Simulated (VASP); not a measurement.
A run of VASP 6.6.1:

INCAR

```
ALGO = Normal
EDIFF = 1E-6
ENCUT = 1340
GGA = PE
GGA_COMPAT = False
ISIF = 2
ISMEAR = 0
ISPIN = 2
LASPH = True
LCHARG = True
LELF = True
LMAXMIX = 4
LORBIT = 11
LREAL = False
LVHAR = True
LWAVE = False
MAGMOM = 3 0
NBANDS = 22
NELM = 200
PREC = Accurate
SIGMA = 0.018000000000000002
```

The input KPOINTS:

```
k-points
0
Gamma
  11 11 11
```

File POSCAR:

```
FeO
1.0
    0.0000000000      2.1554000000      2.1554000000
    2.1554000000      0.0000000000      2.1554000000
    2.1554000000      2.1554000000      0.0000000000
Fe O
1 1
Direct
    0.0000000000      0.0000000000      0.0000000000
    0.5000000000      0.5000000000      0.5000000000
```

Potentials or basis: VASP PAW PBE potentials, release 64 (Fe_sv, O_h).

Run with:

```sh
$ cat potpaw_PBE.64/Fe_sv/POTCAR potpaw_PBE.64/O_h/POTCAR > POTCAR
$ mpirun -np 1 vasp_std > vasp.out
```

Hardware: 1 thread of AMD EPYC 7571, on a shared host.

Question: Estimate the wall time of this run.

Answer: Run time: 5.9 min on 1 thread of AMD EPYC 7571, with other jobs on the host, peak memory 0.3 GiB. Counts: scf iterations 14, k points 56.
